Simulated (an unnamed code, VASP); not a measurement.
## LuBe3: VASP beside the unnamed code

```
CELL_PARAMETERS angstrom
3.83808 0.00000 0.00000
0.00000 3.83808 0.00000
0.00000 0.00000 3.83808
ATOMIC_POSITIONS crystal
Lu 0.00000 0.00000 0.00000
Be 0.00000 0.50000 0.50000
Be 0.50000 0.00000 0.50000
Be 0.50000 0.50000 0.00000
```

Change from the starting cell: species swapped into the YPd3 type (Pm-3m, No. 221).

Alike in both runs: functional PBE; k mesh 12 × 12 × 12; occupations gaussian, width 0.1 eV; no spin polarisation.

The unnamed code relaxed the structure, and its values are those at the end. VASP's run is a single point on that final structure, the one shown.

|  | VASP | unnamed code |
| --- | --- | --- |
| version | VASP 6.6.1 | unnamed code |
| potentials or method | VASP PAW PBE potentials, release 64 (Lu, Be) | scalar-relativistic, plane waves, PAW |
| plane-wave cutoff (eV) | 520 | 420 |
| valence electrons in the cell | 31 | 31 |

VASP gave:

| Item | Value |
| --- | --- |
| gap on the k mesh at the Fermi level (eV) | none |
| pressure (GPa) | 0.3 |

Task: Which values does the unnamed code return?

Result: gap on the k mesh at the Fermi level (eV): none; pressure (GPa): 0.0.

A gap of «none» marks a metal or a gap that the smearing closes.

Neither program's run includes spin-orbit coupling.

How long it took:

|  | VASP | unnamed code |
| --- | --- | --- |
| wall time | not given | 22 s |
| run on | 1 core | 1 thread |
| processor | Intel Xeon 6975P-C (Granite Rapids) | Arm Neoverse V2 |
| launch command | `mpirun -np 1 vasp_std > vasp.out` | `dft run input.yaml --threads 1 --pin off --max-ram 2560MiB --backend cpu --events-out ev --progress --plain --runs-dir out` |

Each time is that of a single run on a shared host, so it is rough. The unnamed code's time covers its whole relaxation, of 4 steps. The unnamed code was a development build. These times show the scale of the cost.
